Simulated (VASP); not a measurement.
Crystal: MgCl4.

```
Mg Cl
1.0
     5.14836    0.00000    0.00000
     0.00000    5.14836    0.00000
     0.00000    0.00000    5.83416
Mg Cl
1 4
Direct
  0.50000 0.50000 0.50000
  0.21922 0.21922 0.50000
  0.78078 0.78078 0.50000
  0.21922 0.78078 0.50000
  0.78078 0.21922 0.50000
```

The cell was generated, and may not be a known phase.

| Item | Value |
| --- | --- |
| Program | VASP 6.6.1 |
| Task | relaxation of cell and atoms |
| Functional | PBE |
| Potentials or basis | VASP PAW PBE potentials, release 64 (Mg, Cl) |
| Cutoff | 600 eV |
| k mesh | 3 × 3 × 3 |
| Occupations | gaussian, width 0.2 eV |
| Spin | no spin polarisation |

At the start: pressure 26.3 GPa; volume 30.93 Å³/atom.

Q: How do energy, volume and symmetry change on relaxing?

A: Over 8 steps the energy falls by 1200.5 meV/atom and the volume is 45.66 Å³/atom (+47.6 %); space group P4/mmm (No. 123, to 0.1 Å) before and after.

Step by step:
| step | energy change (eV) | largest force (eV/Å) | pressure (GPa) | volume (Å³) |
| --- | --- | --- | --- | --- |
| 1 | 0.0000 | 1.6508 | 26.33 | 154.64 |
| 2 | -4.7208 | 1.0218 | -2.98 | 289.29 |
| 3 | -5.8853 | 0.7149 | 0.06 | 222.40 |
| 4 | -5.8868 | 0.7272 | -0.29 | 225.59 |
| 5 | -5.8874 | 0.7210 | -0.12 | 224.04 |
| 6 | -5.9590 | 0.3972 | 0.16 | 223.46 |
| 7 | -5.9858 | 0.0213 | 0.57 | 222.83 |
| 8 | -6.0023 | 0.0315 | 0.08 | 228.30 |

Final structure:
```
CELL_PARAMETERS angstrom
6.25060 0.00000 0.00000
0.00000 6.25060 0.00000
0.00000 0.00000 5.84341
ATOMIC_POSITIONS crystal
Mg 0.50000 0.50000 0.50000
Cl 0.23560 0.23560 0.50000
Cl 0.76440 0.76440 0.50000
Cl 0.23560 0.76440 0.50000
Cl 0.76440 0.23560 0.50000
```

Caveat: the k points lie up to 0.36 Å⁻¹ apart in the final cell; the volume moved by over 15 % at a fixed basis, so the end points are rough; the relaxation moved the vacuum too, so the length across it says nothing of the material; this functional lacks dispersion, which binds layers or chains, so the pressure and a relaxed spacing across them are unreliable.

The PBE cell relaxation behind this (5 atoms in its input) needed 3.5 min on one MPI rank of Intel Xeon 8481C. Command: `mpirun -np 1 vasp_std > vasp.out`. The host was shared with other jobs.
